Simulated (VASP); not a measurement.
# CsI (Fm-3m) in VASP: single point with PBE

Aim: the single point of CsI with PBE.

Everything below comes from runs of VASP 6.6.1. Logs are shortened: lines on timing, memory, paths and dates and some standing lists are left out, and cuts for length are marked.

### Step 1. The cell of the first run

It takes space group Fm-3m (No. 225, cubic). Conventional cell: a = 7.724 Å, b = 7.724 Å, c = 7.724 Å, α = 90.00°, β = 90.00°, γ = 90.00°. Within 5.1 Å of Cs (site symmetry m-3m) lie 6 I at 3.86 Å. Within 5.1 Å of I (site symmetry m-3m) lie 6 Cs at 3.86 Å.

### Step 2. Single point, PBE

Input file INCAR:

```
  ALGO = Normal
  EDIFF = 1E-6
  ENCUT = 500
  GGA = PE
  GGA_COMPAT = False
  ISIF = 2
  ISMEAR = 0
  LASPH = True
  LCHARG = False
  LREAL = False
  LWAVE = False
  NBANDS = 15
  NELM = 120
  PREC = Accurate
  SIGMA = 0.1
```

Input file KPOINTS:

```
k-points
0
Gamma
  4 4 4
```

Input file POSCAR:

```
CsI
1.0
    0.0000000000      3.8618498360      3.8618498360
    3.8618498360      0.0000000000      3.8618498360
    3.8618498360      3.8618498360      0.0000000000
Cs I
1 1
Direct
    0.0000000000      0.0000000000      0.0000000000
    0.5000000000      0.5000000000      0.5000000000
```

Potentials or basis: VASP PAW PBE potentials, release 64 (Cs_sv, I).

Run with:

```console
$ cat potpaw_PBE.64/Cs_sv/POTCAR potpaw_PBE.64/I/POTCAR > POTCAR
$ mpirun -np 1 vasp_std > vasp.out
```

OUTCAR:

```text
EDIFF = 1E-6
   ENCUT = 500
   GGA = PE
   ISIF = 2
   ISMEAR = 0
   LASPH = True
   LREAL = False
   NELM = 120
   PREC = Accurate

 ion  position               nearest neighbor table
   1  0.000  0.000  0.000-
   2  0.500  0.500  0.500-

  LATTYP: Found a face centered cubic cell.
 ALAT       =     7.7236996720

  Lattice vectors:

 A1 = (   0.0000000000,   3.8618498360,   3.8618498360)
 A2 = (   3.8618498360,   0.0000000000,   3.8618498360)
 A3 = (   3.8618498360,   3.8618498360,   0.0000000000)

Analysis of symmetry for initial positions (statically):
=====================================================================
 Subroutine PRICEL returns:
 Original cell was already a primitive cell.

 Routine SETGRP: Setting up the symmetry group for a
 face centered cubic supercell.

 Subroutine GETGRP returns: Found 48 space group operations
 (whereof 48 operations were pure point group operations)
 out of a pool of 48 trial point group operations.

The static configuration has the point symmetry O_h .

Analysis of symmetry for dynamics (positions and initial velocities):
=====================================================================
 Subroutine PRICEL returns:
 Original cell was already a primitive cell.

 Routine SETGRP: Setting up the symmetry group for a
 face centered cubic supercell.

 Subroutine GETGRP returns: Found 48 space group operations
 (whereof 48 operations were pure point group operations)
 out of a pool of 48 trial point group operations.

The dynamic configuration has the point symmetry O_h .

 Subroutine INISYM returns: Found 48 space group operations
 (whereof 48 operations are pure point group operations),
 and found     1 'primitive' translations

----------------------------------------------------------------------------------------

                                     Primitive cell

  volume of cell :     115.1904

  direct lattice vectors                    reciprocal lattice vectors
     0.000000000  3.861849836  3.861849836    -0.129471632  0.129471632  0.129471632
     3.861849836  0.000000000  3.861849836     0.129471632 -0.129471632  0.129471632
     3.861849836  3.861849836  0.000000000     0.129471632  0.129471632 -0.129471632

  length of vectors
     5.461480414  5.461480414  5.461480414     0.224251444  0.224251444  0.224251444

  position of ions in fractional coordinates (direct lattice)
     0.000000000  0.000000000  0.000000000
     0.500000000  0.500000000  0.500000000

  ion indices of the primitive-cell ions
   primitive index   ion index
                 1           1
                 2           2

----------------------------------------------------------------------------------------

 KPOINTS: k-points

Automatic generation of k-mesh.
 Grid dimensions read from file:
 generate k-points for:    4    4    4

 Generating k-lattice:

  Cartesian coordinates                     Fractional coordinates (reciprocal lattice)
    -0.032367908  0.032367908  0.032367908     0.250000000  0.000000000  0.000000000
     0.032367908 -0.032367908  0.032367908     0.000000000  0.250000000  0.000000000
     0.032367908  0.032367908 -0.032367908     0.000000000  0.000000000  0.250000000

  Length of vectors
     0.056062861  0.056062861  0.056062861

  Shift w.r.t. Gamma in fractional coordinates (k-lattice)
     0.000000000  0.000000000  0.000000000

 Subroutine IBZKPT returns following result:
 ===========================================

 Found      8 irreducible k-points:

 Following reciprocal coordinates:
            Coordinates               Weight
  0.000000  0.000000  0.000000      1.000000
  0.250000  0.000000  0.000000      8.000000
  0.500000  0.000000  0.000000      4.000000
  0.250000  0.250000  0.000000      6.000000
  0.500000  0.250000  0.000000     24.000000
 -0.250000  0.250000  0.000000     12.000000
  0.500000  0.500000  0.000000      3.000000
 -0.250000  0.500000  0.250000      6.000000
   k-points           NKPTS =      8   k-points in BZ     NKDIM =      8   number of bands    NBANDS=     15
   number of dos      NEDOS =    301   number of ions     NIONS =      2
   total plane-waves  NPLWV =  64000
   dimension x,y,z NGX =    40 NGY =   40 NGZ =   40
   dimension x,y,z NGXF=    80 NGYF=   80 NGZF=   80
   ions per type =               1   1
   NGX,Y,Z   is equivalent  to a cutoff of  12.18, 12.18, 12.18 a.u.
   NGXF,Y,Z  is equivalent  to a cutoff of  24.35, 24.35, 24.35 a.u.
 SYSTEM =  unknown system
   PREC   = accura    normal or accurate (medium, high low for compatibility)
   ISTART =      0    job   : 0-new  1-cont  2-samecut
   ICHARG =      2    charge: 1-file 2-atom 10-const
   ISPIN  =      1    spin polarized calculation?
   LNONCOLLINEAR =      F non collinear calculations
   LSORBIT =      F    spin-orbit coupling
   LASPH  =      T    aspherical Exc in radial PAW
   ENCUT  =  500.0 eV  36.75 Ry    6.06 a.u.   9.96  9.96  9.96*2*pi/ulx,y,z
   NELM   =    120;   NELMIN=  2; NELMDL= -5     # of ELM steps
   EDIFF  = 0.1E-05   stopping-criterion for ELM
   LREAL  =      F    real-space projection
   EDIFFG = 0.1E-04   stopping-criterion for IOM
   NSW    =      0    number of steps for IOM
   IBRION =     -1    ionic relax: 0-MD 1-quasi-New 2-CG
   NFREE  =      0    steps in history (QN), initial steepest desc. (CG)
   ISIF   =      2    stress and relaxation
   ISYM   =      2    0-nonsym 1-usesym 2-fastsym
   POTIM  = 0.5000    time-step for ionic-motion
   TEBEG  =    0.0;   TEEND  =   0.0 temperature during run
   PSTRESS=    0.0 pullay stress
   NELECT =      16.0000    total number of electrons
   NUPDOWN=      -1.0000    fix difference up-down
   EMIN   =  10.00;   EMAX   =-10.00  energy-range for DOS
   EFERMI =   0.00;   METHOD = LEGACY
   ISMEAR =     0;   SIGMA  =   0.10  broadening in eV -4-tet -1-fermi 0-gaus
   EFERMI_NEDOS =   21; number of points for ismear=-14 and -15
   IALGO  =     38    algorithm
   IMIX   =      4    mixing-type and parameters
     AMIX     =   0.40;   BMIX     =  1.00
     AMIX_MAG =   1.60;   BMIX_MAG =  1.00
  volume/ion in A,a.u.               =      57.60       388.67
  Fermi-wavevector in a.u.,A,eV,Ry     =   0.847831  1.602169  9.780111  0.718818
  Thomas-Fermi vector in A             =   1.963399
   LORBIT       =      0    0 simple, 1 ext, 2 COOP (PROOUT), +10 PAW based schemes
   GGA     = PE    functional components
   LHFCALC =     F    Hartree Fock is set to
   AEXX    =    0.0000 exact exchange contribution
   IVDW    =     0    specifies the selected vdW correction
   LEPSILON=     F    determine dielectric tensor
   LRPA    =     F    only Hartree local field effects (RPA)
 non-spin polarized calculation
 Gauss-broadening in eV      SIGMA  =   0.10
  energy-cutoff  :      500.00
  volume of cell :      115.19
 maximum number of plane-waves:      2954
   NGX = 19   NGY = 19   NGZ = 19

 number of electron      15.9999997 magnetization

 Free energy of the ion-electron system (eV)
  ---------------------------------------------------
  ext. energy  EPLUGINS =         0.00000000
  ---------------------------------------------------
  free energy    TOTEN  =        -5.49795678 eV

  energy without entropy =       -5.49795678  energy(sigma->0) =       -5.49795678

 E-fermi :  -0.0921     XC(G=0):  -6.8534

 val. band max:       -0.6040387353   @ k =   0.0000   0.0000   0.0000
 cond. band min:       3.3610185140   @ k =   0.0000   0.0000   0.0000
 fundamental gap:      3.9650572494
 Fermi energy:        -0.0920923455

 k-point     1 :       0.0000    0.0000    0.0000
  band No.  band energies     occupation
      1     -20.5012      2.00000
      2     -10.8203      2.00000
      3      -7.3029      2.00000
      4      -7.3029      2.00000
      5      -7.3029      2.00000
      6      -0.6040      2.00000
      7      -0.6040      2.00000
      8      -0.6040      2.00000
      9       3.3610      0.00000
     10       5.0598      0.00000
     11       5.0598      0.00000
     12       5.0598      0.00000
     13       5.6289      0.00000
     14       5.6289      0.00000
     15       8.2607      0.00000

 k-point     2 :       0.2500    0.0000    0.0000
  band No.  band energies     occupation
      1     -20.4967      2.00000
      2     -10.8439      2.00000
      3      -7.3044      2.00000
      4      -7.3044      2.00000
      5      -7.2770      2.00000
      6      -1.0660      2.00000
      7      -0.7930      2.00000
      8      -0.7930      2.00000
      9       4.4290      0.00000
     10       5.1274      0.00000
     11       5.6427      0.00000
     12       5.6427      0.00000
     13       6.4605      0.00000
     14       6.4605      0.00000
     15       9.3608      0.00000

 k-point     3 :       0.5000    0.0000    0.0000
  band No.  band energies     occupation
      1     -20.4923      2.00000
      2     -10.8671      2.00000
      3      -7.3058      2.00000
      4      -7.3058      2.00000
      5      -7.2513      2.00000
      6      -1.4237      2.00000
      7      -0.9625      2.00000
      8      -0.9625      2.00000
      9       5.3213      0.00000
     10       5.8130      0.00000
     11       6.8159      0.00000
     12       6.8159      0.00000
     13       7.6963      0.00000
     14       7.6963      0.00000
     15       8.3280      0.00000
[... 55 lines left out ...]
 k-point     7 :       0.5000    0.5000    0.0000
  band No.  band energies     occupation
      1     -20.4898      2.00000
      2     -10.7882      2.00000
      3      -7.4840      2.00000
      4      -7.3756      2.00000
      5      -7.3756      2.00000
      6      -0.8975      2.00000
      7      -0.6997      2.00000
      8      -0.6997      2.00000
      9       3.8410      0.00000
     10       5.3635      0.00000
     11       6.4185      0.00000
     12       6.8419      0.00000
     13       7.4074      0.00000
     14       7.8120      0.00000
     15       7.8120      0.00000

 k-point     8 :      -0.2500    0.5000    0.2500
  band No.  band energies     occupation
      1     -20.4897      2.00000
      2     -10.8119      2.00000
      3      -7.4299      2.00000
      4      -7.4299      2.00000
      5      -7.2805      2.00000
      6      -1.0544      2.00000
      7      -0.8265      2.00000
      8      -0.8265      2.00000
      9       5.1159      0.00000
     10       5.1159      0.00000
     11       6.1715      0.00000
     12       6.2859      0.00000
     13       7.8396      0.00000
     14       8.2139      0.00000
     15       8.4919      0.00000

------------------------ aborting loop because EDIFF is reached ----------------------------------------

  FORCE on cell =-STRESS in cart. coord.  units (eV):
  Direction    XX          YY          ZZ          XY          YZ          ZX
  --------------------------------------------------------------------------------------
  -------------------------------------------------------------------------------------
  Total        0.3616401      0.3616401      0.3616401     -0.0000000     -0.0000000      0.0000000
  in kB        5.0300356      5.0300356      5.0300356     -0.0000000     -0.0000000      0.0000000
  external PRESSURE =       5.0300356 kB  Pullay stress =       0.0000000 kB

 VOLUME and BASIS-vectors are now :
 -----------------------------------------------------------------------------
  energy-cutoff  :      500.00
  volume of cell :      115.19
      direct lattice vectors                 reciprocal lattice vectors
     0.000000000  3.861849836  3.861849836    -0.129471632  0.129471632  0.129471632
     3.861849836  0.000000000  3.861849836     0.129471632 -0.129471632  0.129471632
     3.861849836  3.861849836  0.000000000     0.129471632  0.129471632 -0.129471632

 POSITION                                       TOTAL-FORCE (eV/Angst)
 -----------------------------------------------------------------------------------
      0.00000      0.00000      0.00000         0.000000     -0.000000      0.000000
      3.86185      3.86185      3.86185        -0.000000      0.000000      0.000000
 -----------------------------------------------------------------------------------
    total drift:                                0.000000     -0.000000     -0.000000

  FREE ENERGIE OF THE ION-ELECTRON SYSTEM (eV)
  ---------------------------------------------------
  free  energy   TOTEN  =        -5.4979567773 eV

  energy  without entropy=       -5.4979567773  energy(sigma->0) =       -5.49795678
```

Run time: 22 s. Hardware: 1 thread of Intel Xeon Platinum 8375C at 2.90GHz (Ice Lake), shared host; peak memory 0.22 GiB.

What came out:

| Item | Value |
| --- | --- |
| Free energy | -5.4980 eV |
| Pressure | 0.5 GPa |
| Band gap on the k mesh | 3.96 eV |

Caveat: spin-orbit coupling is left out, which moves the levels of the heavy elements. A k mesh can miss the band edges.
